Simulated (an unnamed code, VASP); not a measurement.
**HgTe: VASP beside the unnamed code**

```xyz
2
Lattice="0.0000 3.2890 3.2890 3.2890 0.0000 3.2890 3.2890 3.2890 0.0000" Properties=species:S:1:pos:R:3 pbc="T T T"
Hg    0.0000    0.0000    0.0000
Te    4.9335    4.9335    4.9335
```

Alike in both runs: task relaxation of cell and atoms; functional r2SCAN; k mesh 12 × 12 × 12; occupations gaussian, width 0.1 eV; no spin polarisation.

```csv
,VASP,unnamed code
version,VASP 6.6.1,unnamed code
potentials or method,"VASP PAW PBE potentials, release 64 (Hg, Te)","scalar-relativistic, plane waves, PAW"
plane-wave cutoff (eV),550,500
valence electrons in the cell,18,36
```

|  | VASP | unnamed code | unnamed code less VASP |
| --- | --- | --- | --- |
| gap on the k mesh at the Fermi level, each at its own relaxed structure (eV) | none | none | - |
| relaxed volume (Å³/atom) | 35.58 | 35.58 | 0.000 |
| relaxed length of the cell vector where the two differ most in proportion (Å) | 4.651 | 4.651 | 0.0000 |

VASP's potentials were made for PBE, not for r2SCAN. A gap of «none» marks a metal or a gap that the smearing closes. VASP's potentials hold 18 valence electrons a cell and the unnamed code's 36, so a difference there can come from the potentials and not from the codes.

Spin-orbit coupling is off throughout. Noted on VASP's run: the relaxation stopped at its first step, so nothing moved.

Cost of the runs:

|  | VASP | unnamed code |
| --- | --- | --- |
| wall time | not given | 14 s |
| run on | 1 core | 1 thread |
| processor | virtual AMD Turin | AMD EPYC 9R45 (Zen 5) |
| launch command | `mpirun -np 1 vasp_std > vasp.out` | `dft run input.yaml --threads 1 --pin off --max-ram 2560MiB --backend cpu --events-out ev --progress --plain --runs-dir out` |

Each time is that of a single run on a shared host, so it is rough. The unnamed code's time covers its whole relaxation, of 2 steps. The unnamed code was a development build.
